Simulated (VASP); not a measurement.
# GaSb (F-43m) in VASP: notebook

Runs on GaSb. Level: PBE. Tasks: single point.

Program: VASP 6.6.1. These are calculated values, not measurements. Logs are shortened: lines on timing, memory, paths and dates and some standing lists are left out, and cuts for length are marked.

## Step 1: The cell of the first run

Symmetry: F-43m, No. 216, cubic system. The conventional cell has a = 6.240 Å, b = 6.240 Å, c = 6.240 Å, α = 90.00°, β = 90.00°, γ = 90.00°. Within 3.6 Å of Ga (site symmetry -43m) lie 4 Sb at 2.70 Å. Sb (site symmetry -43m) has 4 Ga at 2.70 Å within 3.6 Å.

## Step 2: Single point, PBE

INCAR reads:

```
SYSTEM = GaSb
PREC     = Accurate       ! precision mode
ENCUT    = 500            ! plane-wave cutoff, eV
EDIFF    = 1E-6           ! SCF threshold, eV
ISMEAR   = -1             ! smearing method
SIGMA    = 0.02           ! smearing width, eV
LREAL    = .False.        ! projectors in reciprocal space
LASPH    = .True.         ! aspherical terms in the spheres
NELM     = 120            ! most SCF steps
ALGO     = Normal         ! electronic algorithm
ISIF     = 2              ! what is computed and relaxed
LWAVE    = .False.        ! write WAVECAR
LCHARG   = .False.        ! write CHGCAR
GGA      = PE             ! functional
NBANDS   = 16             ! bands
GGA_COMPAT= .False.
```

KPOINTS reads:

```
Automatic mesh
0
Gamma
  6 6 6
  0 0 0
```

POSCAR reads:

```
GaSb
1.0
    0.0000000000      3.1199955860      3.1199955860
    3.1199955860      0.0000000000      3.1199955860
    3.1199955860      3.1199955860      0.0000000000
Ga Sb
1 1
Direct
    0.0000000000      0.0000000000      0.0000000000
    0.2500000000      0.2500000000      0.2500000000
```

Potentials or basis: VASP PAW PBE potentials, release 64 (Ga_d, Sb).

The run is started by

```bash
> cat potpaw_PBE.64/Ga_d/POTCAR potpaw_PBE.64/Sb/POTCAR > POTCAR
> mpirun -np 1 vasp_std > vasp.out
```

OUTCAR:

```text
SYSTEM = GaSb
   PREC = Accurate
   ENCUT = 500
   EDIFF = 1E-6
   ISMEAR = -1
   LREAL = .False.
   LASPH = .True.
   NELM = 120
   ISIF = 2
   GGA = PE

 ion  position               nearest neighbor table
   1  0.000  0.000  0.000-   2 2.70   2 2.70   2 2.70   2 2.70
   2  0.250  0.250  0.250-   1 2.70   1 2.70   1 2.70   1 2.70

  LATTYP: Found a face centered cubic cell.
 ALAT       =     6.2399911720

  Lattice vectors:

 A1 = (   0.0000000000,   3.1199955860,   3.1199955860)
 A2 = (   3.1199955860,   0.0000000000,   3.1199955860)
 A3 = (   3.1199955860,   3.1199955860,   0.0000000000)

Analysis of symmetry for initial positions (statically):
=====================================================================
 Subroutine PRICEL returns:
 Original cell was already a primitive cell.

 Routine SETGRP: Setting up the symmetry group for a
 face centered cubic supercell.

 Subroutine GETGRP returns: Found 24 space group operations
 (whereof 24 operations were pure point group operations)
 out of a pool of 48 trial point group operations.

The static configuration has the point symmetry T_d .

Analysis of symmetry for dynamics (positions and initial velocities):
=====================================================================
 Subroutine PRICEL returns:
 Original cell was already a primitive cell.

 Routine SETGRP: Setting up the symmetry group for a
 face centered cubic supercell.

 Subroutine GETGRP returns: Found 24 space group operations
 (whereof 24 operations were pure point group operations)
 out of a pool of 48 trial point group operations.

The dynamic configuration has the point symmetry T_d .

 Subroutine INISYM returns: Found 24 space group operations
 (whereof 24 operations are pure point group operations),
 and found     1 'primitive' translations

----------------------------------------------------------------------------------------

                                     Primitive cell

  volume of cell :      60.7424

  direct lattice vectors                    reciprocal lattice vectors
     0.000000000  3.119995586  3.119995586    -0.160256637  0.160256637  0.160256637
     3.119995586  0.000000000  3.119995586     0.160256637 -0.160256637  0.160256637
     3.119995586  3.119995586  0.000000000     0.160256637  0.160256637 -0.160256637

  length of vectors
     4.412340072  4.412340072  4.412340072     0.277572637  0.277572637  0.277572637

  position of ions in fractional coordinates (direct lattice)
     0.000000000  0.000000000  0.000000000
     0.250000000  0.250000000  0.250000000

  ion indices of the primitive-cell ions
   primitive index   ion index
                 1           1
                 2           2

----------------------------------------------------------------------------------------

 KPOINTS: Automatic mesh

Automatic generation of k-mesh.
 Grid dimensions read from file:
 generate k-points for:    6    6    6

 Generating k-lattice:

  Cartesian coordinates                     Fractional coordinates (reciprocal lattice)
    -0.026709439  0.026709439  0.026709439     0.166666667  0.000000000  0.000000000
     0.026709439 -0.026709439  0.026709439     0.000000000  0.166666667  0.000000000
     0.026709439  0.026709439 -0.026709439     0.000000000  0.000000000  0.166666667

  Length of vectors
     0.046262106  0.046262106  0.046262106

  Shift w.r.t. Gamma in fractional coordinates (k-lattice)
     0.000000000  0.000000000  0.000000000

 Subroutine IBZKPT returns following result:
 ===========================================

 Found     16 irreducible k-points:

 Following reciprocal coordinates:
            Coordinates               Weight
  0.000000  0.000000  0.000000      1.000000
  0.166667  0.000000  0.000000      8.000000
  0.333333  0.000000  0.000000      8.000000
  0.500000  0.000000  0.000000      4.000000
  0.166667  0.166667  0.000000      6.000000
  0.333333  0.166667  0.000000     24.000000
[... 8 lines left out ...]
 -0.333333  0.333333  0.166667     24.000000
 -0.333333  0.500000  0.166667     12.000000
   k-points           NKPTS =     16   k-points in BZ     NKDIM =     16   number of bands    NBANDS=     16
   number of dos      NEDOS =    301   number of ions     NIONS =      2
   total plane-waves  NPLWV =  32768
   dimension x,y,z NGX =    32 NGY =   32 NGZ =   32
   dimension x,y,z NGXF=    64 NGYF=   64 NGZF=   64
   ions per type =               1   1
   NGX,Y,Z   is equivalent  to a cutoff of  12.06, 12.06, 12.06 a.u.
   NGXF,Y,Z  is equivalent  to a cutoff of  24.11, 24.11, 24.11 a.u.
 SYSTEM =  GaSb
   PREC   = accura    normal or accurate (medium, high low for compatibility)
   ISTART =      0    job   : 0-new  1-cont  2-samecut
   ICHARG =      2    charge: 1-file 2-atom 10-const
   ISPIN  =      1    spin polarized calculation?
   LNONCOLLINEAR =      F non collinear calculations
   LSORBIT =      F    spin-orbit coupling
   LASPH  =      T    aspherical Exc in radial PAW
   ENCUT  =  500.0 eV  36.75 Ry    6.06 a.u.   8.04  8.04  8.04*2*pi/ulx,y,z
   NELM   =    120;   NELMIN=  2; NELMDL= -5     # of ELM steps
   EDIFF  = 0.1E-05   stopping-criterion for ELM
   LREAL  =      F    real-space projection
   EDIFFG = 0.1E-04   stopping-criterion for IOM
   NSW    =      0    number of steps for IOM
   IBRION =     -1    ionic relax: 0-MD 1-quasi-New 2-CG
   NFREE  =      0    steps in history (QN), initial steepest desc. (CG)
   ISIF   =      2    stress and relaxation
   ISYM   =      2    0-nonsym 1-usesym 2-fastsym
   POTIM  = 0.5000    time-step for ionic-motion
   TEBEG  =    0.0;   TEEND  =   0.0 temperature during run
   PSTRESS=    0.0 pullay stress
   NELECT =      18.0000    total number of electrons
   NUPDOWN=      -1.0000    fix difference up-down
   EMIN   =  10.00;   EMAX   =-10.00  energy-range for DOS
   EFERMI =   0.00;   METHOD = LEGACY
   ISMEAR =    -1;   SIGMA  =   0.02  broadening in eV -4-tet -1-fermi 0-gaus
   EFERMI_NEDOS =   21; number of points for ismear=-14 and -15
   IALGO  =     38    algorithm
   IMIX   =      4    mixing-type and parameters
     AMIX     =   0.40;   BMIX     =  1.00
     AMIX_MAG =   1.60;   BMIX_MAG =  1.00
  volume/ion in A,a.u.               =      30.37       204.95
  Fermi-wavevector in a.u.,A,eV,Ry     =   1.091445  2.062531 16.207957  1.191251
  Thomas-Fermi vector in A             =   2.227690
   LORBIT       =      0    0 simple, 1 ext, 2 COOP (PROOUT), +10 PAW based schemes
   GGA     = PE    functional components
   LHFCALC =     F    Hartree Fock is set to
   AEXX    =    0.0000 exact exchange contribution
   IVDW    =     0    specifies the selected vdW correction
   LEPSILON=     F    determine dielectric tensor
   LRPA    =     F    only Hartree local field effects (RPA)
 non-spin polarized calculation
  energy-cutoff  :      500.00
  volume of cell :       60.74
 maximum number of plane-waves:      1572
   NGX = 17   NGY = 17   NGZ = 17

 number of electron      18.0000017 magnetization

 Free energy of the ion-electron system (eV)
  ---------------------------------------------------
  ext. energy  EPLUGINS =         0.00000000
  ---------------------------------------------------
  free energy    TOTEN  =        -7.34259295 eV

  energy without entropy =       -7.34223932  energy(sigma->0) =       -7.34241614

 E-fermi :   4.3058     XC(G=0):  -8.8269

 val. band max:        4.2919006628   @ k =   0.0000   0.0000   0.0000
 cond. band min:       4.5759742760   @ k =   0.5000   0.0000   0.0000
 fundamental gap:      0.2840736131
 Fermi energy:         4.3057632733

 k-point     1 :       0.0000    0.0000    0.0000
  band No.  band energies     occupation
      1     -10.6427      2.00000
      2     -10.6427      2.00000
      3     -10.6427      2.00000
      4     -10.6016      2.00000
      5     -10.6016      2.00000
      6      -6.7884      2.00000
[... 8 lines left out ...]
     15      12.7671      0.00000
     16      12.7671      0.00000

 k-point     2 :       0.1667    0.0000    0.0000
  band No.  band energies     occupation
      1     -10.6481      2.00000
      2     -10.6402      2.00000
      3     -10.6402      2.00000
      4     -10.6018      2.00000
      5     -10.6018      2.00000
      6      -6.5271      2.00000
[... 8 lines left out ...]
     15      11.8527      0.00000
     16      11.8527      0.00000

 k-point     3 :       0.3333    0.0000    0.0000
  band No.  band energies     occupation
      1     -10.6588      2.00000
      2     -10.6359      2.00000
      3     -10.6359      2.00000
      4     -10.6017      2.00000
      5     -10.6017      2.00000
      6      -5.8379      2.00000
[... 8 lines left out ...]
     15      12.3035      0.00000
     16      12.3035      0.00000

 k-point     4 :       0.5000    0.0000    0.0000
  band No.  band energies     occupation
      1     -10.6640      2.00000
      2     -10.6340      2.00000
      3     -10.6340      2.00000
      4     -10.6013      2.00000
      5     -10.6013      2.00000
      6      -5.3103      2.00000
[... 8 lines left out ...]
     15      13.9792      0.00000
     16      13.9900      0.00000
[... 172 lines left out ...]
 k-point    14 :       0.5000    0.3333    0.1667
  band No.  band energies     occupation
      1     -10.6681      2.00000
      2     -10.6311      2.00000
      3     -10.6287      2.00000
      4     -10.6057      2.00000
      5     -10.6003      2.00000
      6      -5.2504      2.00000
[... 8 lines left out ...]
     15      13.1076      0.00000
     16      14.9706      0.00000

 k-point    15 :      -0.3333    0.3333    0.1667
  band No.  band energies     occupation
      1     -10.6706      2.00000
      2     -10.6306      2.00000
      3     -10.6266      2.00000
      4     -10.6051      2.00000
      5     -10.6012      2.00000
      6      -4.7849      2.00000
[... 8 lines left out ...]
     15      14.4572      0.00000
     16      14.6307      0.00000

 k-point    16 :      -0.3333    0.5000    0.1667
  band No.  band energies     occupation
      1     -10.6745      2.00000
      2     -10.6277      2.00000
      3     -10.6239      2.00000
      4     -10.6077      2.00000
      5     -10.6000      2.00000
      6      -4.5388      2.00000
[... 8 lines left out ...]
     15      14.0016      0.00000
     16      15.3522      0.00000

------------------------ aborting loop because EDIFF is reached ----------------------------------------

  FORCE on cell =-STRESS in cart. coord.  units (eV):
  Direction    XX          YY          ZZ          XY          YZ          ZX
  --------------------------------------------------------------------------------------
  -------------------------------------------------------------------------------------
  Total       -0.1513334     -0.1513334     -0.1513334      0.0000000      0.0000000      0.0000000
  in kB       -3.9916602     -3.9916602     -3.9916602      0.0000000      0.0000000      0.0000000
  external PRESSURE =      -3.9916602 kB  Pullay stress =       0.0000000 kB

 VOLUME and BASIS-vectors are now :
 -----------------------------------------------------------------------------
  energy-cutoff  :      500.00
  volume of cell :       60.74
      direct lattice vectors                 reciprocal lattice vectors
     0.000000000  3.119995586  3.119995586    -0.160256637  0.160256637  0.160256637
     3.119995586  0.000000000  3.119995586     0.160256637 -0.160256637  0.160256637
     3.119995586  3.119995586  0.000000000     0.160256637  0.160256637 -0.160256637

 POSITION                                       TOTAL-FORCE (eV/Angst)
 -----------------------------------------------------------------------------------
      0.00000      0.00000      0.00000         0.000000      0.000000     -0.000000
      1.56000      1.56000      1.56000         0.000000     -0.000000      0.000000
 -----------------------------------------------------------------------------------
    total drift:                                0.000001      0.000001      0.000001

  FREE ENERGIE OF THE ION-ELECTRON SYSTEM (eV)
  ---------------------------------------------------
  free  energy   TOTEN  =        -7.3425929544 eV

  energy  without entropy=       -7.3422393198  energy(sigma->0) =       -7.34241614
```

Run time: 24 s. Hardware: 1 thread of Intel Xeon (Emerald Rapids), shared host; peak memory 0.18 GiB.

What came out:

```
Free energy            : -7.3426 eV
Pressure               : -0.4 GPa
Band gap on the k mesh : zero (filled and empty bands touch)
```

Caveat: semilocal functionals underestimate gaps, and a narrow one can read as zero; spin-orbit coupling is left out, which moves the levels of the heavy elements.

[end of part 1 of 2]

The gap in the log of VASP goes by the Fermi energy; the results here count the filled bands.